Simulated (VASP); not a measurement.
Set up this calculation in VASP 6.6.1, as the native input.

* Task: single point
* Functional: revPBE
* Potentials or basis: VASP PAW PBE potentials, release 64 (Cd)
* Cutoff: 520 eV
* k mesh: 19 × 19 × 9
* Occupations: fermi-dirac, width 0.1 eV
* Spin: no spin polarisation
* Dipole correction: no
* Further INCAR settings: ALGO = Normal; EDIFF = 1e-06; NBANDS = 19

The structure of Cd lies in POSCAR:

```
Cd
1.0
    3.1583923925      0.0000000000      0.0000000000
   -1.5791961962      2.7352480471      0.0000000000
    0.0000000000      0.0000000000      6.2535928458
Cd
2
Direct
    0.3333333333      0.6666666667      0.2500000000
    0.6666666667      0.3333333333      0.7500000000
```

These files were run (other wordings do the same):

INCAR

```
SYSTEM = Cd
PREC = Accurate
ENCUT = 520
EDIFF = 1E-6
ISMEAR = -1
SIGMA = 0.1
LREAL = .FALSE.
LASPH = .TRUE.
NELM = 100
ALGO = Normal
ISIF = 2
LWAVE = .FALSE.
LCHARG = .FALSE.
GGA = RE
NBANDS = 19
```

KPOINTS

```
Automatic mesh
0
G
  19 19 9
  0 0 0
```

Potentials or basis: VASP PAW PBE potentials, release 64 (Cd).

Launch:

```bash
$ cat potpaw_PBE.64/Cd/POTCAR > POTCAR
$ mpirun -np 1 vasp_std > vasp.out
```

It gave:

```yaml
Pressure: -2.6 GPa
Band_gap_on_the_k_mesh: zero (bands 12 and 13 overlap by 3.14 eV)
```

Caveat: the PAW data sets were made with another functional, which shifts forces and pressure a little.

Wall time 2.2 min on 1 thread of Intel Xeon 8481C, on a shared host, peak memory 0.29 GiB.
